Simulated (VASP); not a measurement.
# Na15H17 (a cell with a defect) in VASP: relaxation of the atoms with PBE

Aim: the relaxation of the atoms of Na15H17 (a cell with a defect) with PBE.

All numbers are computed with VASP 6.6.1; they aren't measurements. Logs are shortened: lines on timing, memory, paths and dates and some standing lists are left out, and cuts for length are marked.

### 1 The cell of the first run

The cell holds a defect, 32 atoms: a = 8.367 Å, b = 8.367 Å, c = 8.367 Å, α = 109.47°, β = 109.47°, γ = 109.47°.

### 2 Relaxation of the atoms, PBE

INCAR reads:

```
  PREC = Accurate
  ENCUT = 450
  EDIFF = 1E-7
  ISMEAR = 0
  SIGMA = 0.01
  LREAL = Auto
  LASPH = True
  NELM = 120
  ALGO = Normal
  ISIF = 2
  LWAVE = False
  LCHARG = False
  GGA = PE
  IBRION = 2
  NSW = 65
  EDIFFG = -0.025
  GGA_COMPAT = False
  NELMIN = 4
```

KPOINTS reads:

```
Automatic mesh
0
Gamma
  2 2 2
  0.5 0.5 0.5
```

POSCAR reads:

```
Na15H17
1.0
   -4.8309073878      4.8309073878      4.8309073878
    4.8309073878     -4.8309073878      4.8309073878
    4.8309073878      4.8309073878     -4.8309073878
H Na
17 15
Direct
    0.5000000000      0.5000000000      0.0000000000
    0.5000000000      0.7500000000      0.2500000000
    0.5000000000      0.0000000000      0.0000000000
    0.5000000000      0.2500000000      0.7500000000
    0.7500000000      0.5000000000      0.2500000000
    0.5000000000      0.5000000000      0.5000000000
    0.7500000000      0.7500000000      0.0000000000
    0.7500000000      0.0000000000      0.7500000000
    0.0000000000      0.2500000000      0.2500000000
    0.7500000000      0.2500000000      0.5000000000
    0.0000000000      0.5000000000      0.0000000000
    0.0000000000      0.7500000000      0.7500000000
    0.2500000000      0.0000000000      0.2500000000
    0.0000000000      0.0000000000      0.5000000000
    0.2500000000      0.2500000000      0.0000000000
    0.2500000000      0.5000000000      0.7500000000
    0.2500000000      0.7500000000      0.5000000000
    0.5000000000      0.7500000000      0.7500000000
    0.5000000000      0.0000000000      0.5000000000
    0.7500000000      0.2500000000      0.0000000000
    0.5000000000      0.2500000000      0.2500000000
    0.7500000000      0.5000000000      0.7500000000
    0.7500000000      0.7500000000      0.5000000000
    0.0000000000      0.0000000000      0.0000000000
    0.7500000000      0.0000000000      0.2500000000
    0.0000000000      0.2500000000      0.7500000000
    0.0000000000      0.5000000000      0.5000000000
    0.2500000000      0.7500000000      0.0000000000
    0.0000000000      0.7500000000      0.2500000000
    0.2500000000      0.0000000000      0.7500000000
    0.2500000000      0.2500000000      0.5000000000
    0.2500000000      0.5000000000      0.2500000000
```

Potentials or basis: VASP PAW PBE potentials, release 64 (H, Na_pv).

The run is started by

```sh
$ cat potpaw_PBE.64/H/POTCAR potpaw_PBE.64/Na_pv/POTCAR > POTCAR
$ mpirun -np 1 vasp_std > vasp.out
```

OUTCAR:

```text
PREC = Accurate
   ENCUT = 450
   EDIFF = 1E-7
   ISMEAR = 0
   LREAL = Auto
   LASPH = True
   NELM = 120
   ISIF = 2
   GGA = PE
   IBRION = 2
   NSW = 65
   EDIFFG = -0.025
   NELMIN = 4

 ion  position               nearest neighbor table
   1  0.500  0.500  0.000-
   2  0.500  0.750  0.250-
   3  0.500  0.000  0.000-
   4  0.500  0.250  0.750-
   5  0.750  0.500  0.250-
   6  0.500  0.500  0.500-
[... 24 lines left out ...]
  31  0.250  0.250  0.500-
  32  0.250  0.500  0.250-

  LATTYP: Found a body centered cubic cell.
 ALAT       =     9.6618147756

  Lattice vectors:

 A1 = (  -4.8309073878,   4.8309073878,   4.8309073878)
 A2 = (   4.8309073878,  -4.8309073878,   4.8309073878)
 A3 = (   4.8309073878,   4.8309073878,  -4.8309073878)

Analysis of symmetry for initial positions (statically):
=====================================================================
 Subroutine PRICEL returns:
 Original cell was already a primitive cell.

 Routine SETGRP: Setting up the symmetry group for a
 body centered cubic supercell.

 Subroutine GETGRP returns: Found 48 space group operations
 (whereof 16 operations were pure point group operations)
 out of a pool of 48 trial point group operations.

The static configuration has the point symmetry D_4h.
 The point group associated with its full space group is O_h .

Analysis of symmetry for dynamics (positions and initial velocities):
=====================================================================
 Subroutine PRICEL returns:
 Original cell was already a primitive cell.

 Routine SETGRP: Setting up the symmetry group for a
 body centered cubic supercell.

 Subroutine GETGRP returns: Found 48 space group operations
 (whereof 16 operations were pure point group operations)
 out of a pool of 48 trial point group operations.

The dynamic configuration has the point symmetry D_4h.
 The point group associated with its full space group is O_h .

 Subroutine INISYM returns: Found 48 space group operations
 (whereof 16 operations are pure point group operations),
 and found     1 'primitive' translations

----------------------------------------------------------------------------------------

                                     Primitive cell

  volume of cell :     450.9684

  direct lattice vectors                    reciprocal lattice vectors
    -4.830907388  4.830907388  4.830907388     0.000000000  0.103500225  0.103500225
     4.830907388 -4.830907388  4.830907388     0.103500225  0.000000000  0.103500225
     4.830907388  4.830907388 -4.830907388     0.103500225  0.103500225  0.000000000

  length of vectors
     8.367377042  8.367377042  8.367377042     0.146371421  0.146371421  0.146371421

  position of ions in fractional coordinates (direct lattice)
     0.500000000  0.500000000  0.000000000
     0.500000000  0.750000000  0.250000000
     0.500000000  0.000000000  0.000000000
     0.500000000  0.250000000  0.750000000
     0.750000000  0.500000000  0.250000000
     0.500000000  0.500000000  0.500000000
[... 24 lines left out ...]
     0.250000000  0.250000000  0.500000000
     0.250000000  0.500000000  0.250000000

  ion indices of the primitive-cell ions
   primitive index   ion index
                 1           1
                 2           2
                 3           3
                 4           4
                 5           5
                 6           6
[... 24 lines left out ...]
                31          31
                32          32

----------------------------------------------------------------------------------------

 KPOINTS: Automatic mesh

Automatic generation of k-mesh.
 Grid dimensions read from file:
 generate k-points for:    2    2    2

 Generating k-lattice:

  Cartesian coordinates                     Fractional coordinates (reciprocal lattice)
     0.000000000  0.051750112  0.051750112     0.500000000  0.000000000  0.000000000
     0.051750112  0.000000000  0.051750112     0.000000000  0.500000000  0.000000000
     0.051750112  0.051750112  0.000000000     0.000000000  0.000000000  0.500000000

  Length of vectors
     0.073185711  0.073185711  0.073185711

  Shift w.r.t. Gamma in fractional coordinates (k-lattice)
     0.500000000  0.500000000  0.500000000

 Subroutine IBZKPT returns following result:
 ===========================================

 Found      2 irreducible k-points:

 Following reciprocal coordinates:
            Coordinates               Weight
  0.250000  0.250000  0.250000      2.000000
 -0.250000  0.250000  0.250000      6.000000
   k-points           NKPTS =      2   k-points in BZ     NKDIM =      2   number of bands    NBANDS=     78
   number of dos      NEDOS =    301   number of ions     NIONS =     32
   total plane-waves  NPLWV = 216000
   dimension x,y,z NGX =    60 NGY =   60 NGZ =   60
   dimension x,y,z NGXF=   120 NGYF=  120 NGZF=  120
   ions per type =              17  15
   NGX,Y,Z   is equivalent  to a cutoff of  11.92, 11.92, 11.92 a.u.
   NGXF,Y,Z  is equivalent  to a cutoff of  23.84, 23.84, 23.84 a.u.
 SYSTEM =  unknown system
   PREC   = accura    normal or accurate (medium, high low for compatibility)
   ISTART =      0    job   : 0-new  1-cont  2-samecut
   ICHARG =      2    charge: 1-file 2-atom 10-const
   ISPIN  =      1    spin polarized calculation?
   LNONCOLLINEAR =      F non collinear calculations
   LSORBIT =      F    spin-orbit coupling
   LASPH  =      T    aspherical Exc in radial PAW
   ENCUT  =  450.0 eV  33.07 Ry    5.75 a.u.  14.47 14.47 14.47*2*pi/ulx,y,z
   NELM   =    120;   NELMIN=  4; NELMDL= -5     # of ELM steps
   EDIFF  = 0.1E-06   stopping-criterion for ELM
   LREAL  =      T    real-space projection
   EDIFFG = -.3E-01   stopping-criterion for IOM
   NSW    =     65    number of steps for IOM
   IBRION =      2    ionic relax: 0-MD 1-quasi-New 2-CG
   NFREE  =      1    steps in history (QN), initial steepest desc. (CG)
   ISIF   =      2    stress and relaxation
   ISYM   =      2    0-nonsym 1-usesym 2-fastsym
   POTIM  = 0.5000    time-step for ionic-motion
   TEBEG  =    0.0;   TEEND  =   0.0 temperature during run
   PSTRESS=    0.0 pullay stress
   NELECT =     122.0000    total number of electrons
   NUPDOWN=      -1.0000    fix difference up-down
   EMIN   =  10.00;   EMAX   =-10.00  energy-range for DOS
   EFERMI =   0.00;   METHOD = LEGACY
   ISMEAR =     0;   SIGMA  =   0.01  broadening in eV -4-tet -1-fermi 0-gaus
   EFERMI_NEDOS =   21; number of points for ismear=-14 and -15
   IALGO  =     38    algorithm
   IMIX   =      4    mixing-type and parameters
     AMIX     =   0.40;   BMIX     =  1.00
     AMIX_MAG =   1.60;   BMIX_MAG =  1.00
  volume/ion in A,a.u.               =      14.09        95.10
  Fermi-wavevector in a.u.,A,eV,Ry     =   1.058797  2.000836 15.252828  1.121051
  Thomas-Fermi vector in A             =   2.194119
   LORBIT       =      0    0 simple, 1 ext, 2 COOP (PROOUT), +10 PAW based schemes
   GGA     = PE    functional components
   LHFCALC =     F    Hartree Fock is set to
   AEXX    =    0.0000 exact exchange contribution
   IVDW    =     0    specifies the selected vdW correction
   LEPSILON=     F    determine dielectric tensor
   LRPA    =     F    only Hartree local field effects (RPA)
 conjugate gradient relaxation of ions
 non-spin polarized calculation
 Gauss-broadening in eV      SIGMA  =   0.01
  energy-cutoff  :      450.00
  volume of cell :      450.97
 maximum number of plane-waves:      9820
 NGX is ok and might be reduce to    60

--------------------------------------- Ionic step        1  -------------------------------------------

 number of electron     122.0000331 magnetization

 Free energy of the ion-electron system (eV)
  ---------------------------------------------------
  ext. energy  EPLUGINS =         0.00000000
  ---------------------------------------------------
  free energy    TOTEN  =       -78.72434636 eV

  energy without entropy =      -78.72434636  energy(sigma->0) =      -78.72434636

------------------------ aborting loop because EDIFF is reached ----------------------------------------

  FORCE on cell =-STRESS in cart. coord.  units (eV):
  Direction    XX          YY          ZZ          XY          YZ          ZX
  --------------------------------------------------------------------------------------
  -------------------------------------------------------------------------------------
  Total       -2.8532159     -2.8532159     -2.8532159      0.0000000      0.0000000      0.0000000
  in kB      -10.1367581    -10.1367581    -10.1367581      0.0000000      0.0000000      0.0000000
  external PRESSURE =     -10.1367581 kB  Pullay stress =       0.0000000 kB
[... 381 lines left out ...]
  energy  without entropy=      -78.7759405209  energy(sigma->0) =      -78.77594052

--------------------------------------- Ionic step        7  -------------------------------------------

 number of electron     121.9999997 magnetization

 Free energy of the ion-electron system (eV)
  ---------------------------------------------------
  ext. energy  EPLUGINS =         0.00000000
  ---------------------------------------------------
  free energy    TOTEN  =       -78.77632604 eV

  energy without entropy =      -78.77632604  energy(sigma->0) =      -78.77632604

 E-fermi :  -1.2522     XC(G=0):  -7.6804

 val. band max:       -1.3413414859   @ k =  -0.2500   0.2500   0.2500
 cond. band min:      -0.4476824119   @ k =  -0.2500   0.2500   0.2500
 fundamental gap:      0.8936590740
 Fermi energy:        -1.2521858460

 k-point     1 :       0.2500    0.2500    0.2500
  band No.  band energies     occupation
      1     -23.5166      2.00000
      2     -23.5154      2.00000
      3     -23.5154      2.00000
      4     -23.5154      2.00000
      5     -23.5028      2.00000
      6     -23.5028      2.00000
[... 65 lines left out ...]
     72       3.9115      0.00000
     73       3.9115      0.00000

 k-point     2 :      -0.2500    0.2500    0.2500
  band No.  band energies     occupation
      1     -23.5252      2.00000
      2     -23.5078      2.00000
      3     -23.5076      2.00000
      4     -23.5076      2.00000
      5     -23.5039      2.00000
      6     -23.5039      2.00000
[... 65 lines left out ...]
     72       4.3757      0.00000
     73       4.9287      0.00000
 [bands above 73 left out]

------------------------ aborting loop because EDIFF is reached ----------------------------------------

  FORCE on cell =-STRESS in cart. coord.  units (eV):
  Direction    XX          YY          ZZ          XY          YZ          ZX
  --------------------------------------------------------------------------------------
  -------------------------------------------------------------------------------------
  Total       -2.8959273     -2.8959273     -2.8959273     -0.0000000     -0.0000000      0.0000000
  in kB      -10.2885011    -10.2885011    -10.2885011     -0.0000000     -0.0000000      0.0000000
  external PRESSURE =     -10.2885011 kB  Pullay stress =       0.0000000 kB
[... 47 lines left out ...]
  FREE ENERGIE OF THE ION-ELECTRON SYSTEM (eV)
  ---------------------------------------------------
  free  energy   TOTEN  =       -78.7763260432 eV

  energy  without entropy=      -78.7763260432  energy(sigma->0) =      -78.77632604

 reached required accuracy - stopping structural energy minimisation
```

It took 15 min on 1 thread of Oxide Virtual Turin-like, shared host; peak memory 0.49 GiB.

Results:

* Free energy: -78.7763 eV
* Energy gained by relaxing: 1.6 meV/atom
* Ionic steps: 7
* Pressure after relaxing: -1.0 GPa
* Largest force after relaxing: 0.022 eV/Å
* Band gap on the k mesh: 0.89 eV

Forces in eV/Å, atoms in the order of the input:
```
H    0.000  0.000  0.000
H   -0.022  0.000  0.000
H    0.000  0.000  0.000
H    0.022  0.000  0.000
H    0.000 -0.022  0.000
H    0.000  0.000  0.000
H    0.000  0.000 -0.022
H    0.000  0.000  0.000
H    0.000  0.000  0.000
H    0.000  0.000  0.000
H    0.000  0.000  0.000
H    0.000  0.000  0.000
H    0.000  0.000  0.000
H    0.000  0.000  0.000
H    0.000  0.000  0.022
H    0.000  0.022  0.000
H    0.000  0.000  0.000
Na   0.000  0.003 -0.003
Na   0.000  0.000  0.000
Na   0.003 -0.003  0.000
Na   0.000 -0.003  0.003
Na   0.003  0.000 -0.003
Na  -0.003 -0.003  0.000
Na   0.000  0.000  0.000
Na  -0.003  0.000 -0.003
Na   0.000  0.003  0.003
Na   0.000  0.000  0.000
Na  -0.003  0.003  0.000
Na   0.000 -0.003 -0.003
Na   0.003  0.000  0.003
Na   0.003  0.003  0.000
Na  -0.003  0.000  0.003
```

Step by step:
```tsv
step	energy change (eV)	largest force (eV/Å)	pressure (GPa)
1	0.0000	0.1674	-1.01
2	-0.0151	0.1394	-1.02
3	-0.0447	0.0625	-1.02
4	-0.0334	0.0947	-1.02
5	-0.0516	0.0262	-1.03
6	-0.0516	0.0254	-1.03
7	-0.0520	0.0224	-1.03
```

Final structure:
```
CELL_PARAMETERS angstrom
-4.83091 4.83091 4.83091
4.83091 -4.83091 4.83091
4.83091 4.83091 -4.83091
ATOMIC_POSITIONS crystal
H 0.50000 0.50000 0.00000
H 0.50000 0.75063 0.25063
H 0.50000 0.00000 0.00000
H 0.50000 0.24937 0.74937
H 0.75063 0.50000 0.25063
H 0.50000 0.50000 0.50000
H 0.75063 0.75063 0.00000
H 0.75000 0.00000 0.75000
H 0.00000 0.25000 0.25000
H 0.75000 0.25000 0.50000
H 0.00000 0.50000 0.00000
H 0.00000 0.75000 0.75000
H 0.25000 0.00000 0.25000
H 0.00000 0.00000 0.50000
H 0.24937 0.24937 0.00000
H 0.24937 0.50000 0.74937
H 0.25000 0.75000 0.50000
Na 0.50000 0.74632 0.75368
Na 0.50000 0.00000 0.50000
Na 0.74632 0.25368 0.00000
Na 0.50000 0.25368 0.24632
Na 0.74632 0.50000 0.75368
Na 0.74632 0.74632 0.49264
Na 0.00000 0.00000 0.00000
Na 0.74632 0.99264 0.24632
Na 0.00736 0.25368 0.75368
Na 0.00000 0.50000 0.50000
Na 0.25368 0.74632 0.00000
Na 0.99264 0.74632 0.24632
Na 0.25368 0.00736 0.75368
Na 0.25368 0.25368 0.50736
Na 0.25368 0.50000 0.24632
```

Levels at points of the mesh, in eV from the valence-band top:
| k point | band 58 | band 59 | band 60 | band 61 | band 62 | band 63 | band 64 | band 65 |
| --- | --- | --- | --- | --- | --- | --- | --- | --- |
| (0.25, 0.25, 0.25) | -0.53 | -0.52 | -0.52 | -0.52 | 0.90 | 5.08 | 5.08 | 5.09 |
